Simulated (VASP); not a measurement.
The system is RbLi.

```
Rb Li
1.0
     0.00000    3.61832    3.61832
     3.61832    0.00000    3.61832
     3.61832    3.61832    0.00000
Rb Li
1 1
Direct
  0.50000 0.50000 0.50000
  0.00000 0.00000 0.00000
```

The cell was generated, and may not be a known phase.

| Property | Result |
| --- | --- |
| Program | VASP 6.6.1 |
| Task | relaxation of cell and atoms |
| Functional | PBE |
| Potentials or basis | VASP PAW PBE potentials, release 64 (Rb_sv, Li_sv) |
| Cutoff | 750 eV |
| k mesh | 4 × 4 × 4 |
| Occupations | gaussian, width 0.1 eV |
| Spin | no spin polarisation |

At the start: pressure 1.4 GPa; volume 47.37 Å³/atom.

Question: How do energy, volume and symmetry change on relaxing?

Answer: Over 3 steps the energy falls by 43.5 meV/atom and the volume is 58.06 Å³/atom (+22.6 %); space group Fm-3m (No. 225, to 0.1 Å) before and after.

The path:
| step | energy change (eV) | largest force (eV/Å) | pressure (GPa) | volume (Å³) |
| --- | --- | --- | --- | --- |
| 1 | 0.0000 | 0.0000 | 1.39 | 94.74 |
| 2 | -0.0411 | 0.0000 | 0.94 | 100.48 |
| 3 | -0.0871 | 0.0000 | 0.11 | 116.12 |

Final structure:
```
Rb Li
1.0
     0.00000    3.87221    3.87221
     3.87221    0.00000    3.87221
     3.87221    3.87221    0.00000
Rb Li
1 1
Direct
  0.50000 0.50000 0.50000
  0.00000 0.00000 0.00000
```

Caveat: the k points lie up to 0.35 Å⁻¹ apart in the final cell; the volume moved by over 15 % at a fixed basis, so the end points are rough.

The PBE cell relaxation behind this (2 atoms in its input) needed 51 s on one MPI rank of Intel Xeon 8481C. The command was `mpirun -np 1 vasp_std > vasp.out`. The host was shared, so the time is rough.
